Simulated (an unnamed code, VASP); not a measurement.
## Two plane-wave programs on SiO2

```
Si O
1.0
     4.39605   -2.58510    0.00000
     4.39605    2.58510    0.00000
    -2.89828    0.00000    8.38775
Si O
4 8
Direct
  0.64604 0.10264 0.37518
  0.10264 0.64604 0.87518
  0.26684 0.73154 0.24989
  0.73154 0.26684 0.74989
  0.49582 0.38650 0.28069
  0.83305 0.94872 0.80456
  0.22399 0.73989 0.06251
  0.73989 0.22399 0.56251
  0.40578 0.96709 0.35637
  0.96709 0.40578 0.85637
  0.94872 0.83305 0.30456
  0.38650 0.49582 0.78069
```

Change from the starting cell: the structure that the rattled cell fell into.

Alike in both runs: task single point; functional PBE; k mesh 4 × 4 × 2; occupations gaussian, width 0.1 eV; no spin polarisation.

|  | VASP | unnamed code |
| --- | --- | --- |
| version | VASP 6.6.1 | unnamed code |
| potentials or method | VASP PAW PBE potentials, release 64 (Si, O), cutoff 600 eV | scalar-relativistic, plane waves, PAW |
| valence electrons in the cell | 64 | 64 |

|  | VASP | unnamed code | unnamed code less VASP |
| --- | --- | --- | --- |
| gap on the k mesh at the Fermi level (eV) | 5.53 | 5.53 | 0.000 |
| least direct gap on the mesh (eV) | 5.56 | 5.56 | -0.001 |
| pressure (GPa) | -0.3 | -0.2 | +0.14 |
| traceless stress, the component that is largest in VASP (GPa) | -0.15 | -0.15 | 0.000 |
| rms of the force components (eV/Å) | 0.134 | 0.132 | -0.0020 |

Atom by atom the forces differ by 0.005 eV/Å (rms over components).

Time and hardware:

|  | VASP | unnamed code |
| --- | --- | --- |
| wall time | not given | 7.3 s |
| run on | 1 core | 1 thread |
| processor | Intel Xeon Platinum 8259CL (Skylake/Cascade Lake) | Arm Neoverse V2 |
| launch command | `mpirun -np 1 vasp_std > vasp.out` | `dft run input.yaml --threads 1 --pin off --max-ram 2048MiB --backend cpu --events-out ev --progress --plain --runs-dir out` |

Each run was timed once on a host shared with other jobs, which can slow it. A run may also have computed things that aren't shown. The unnamed code was a development build.
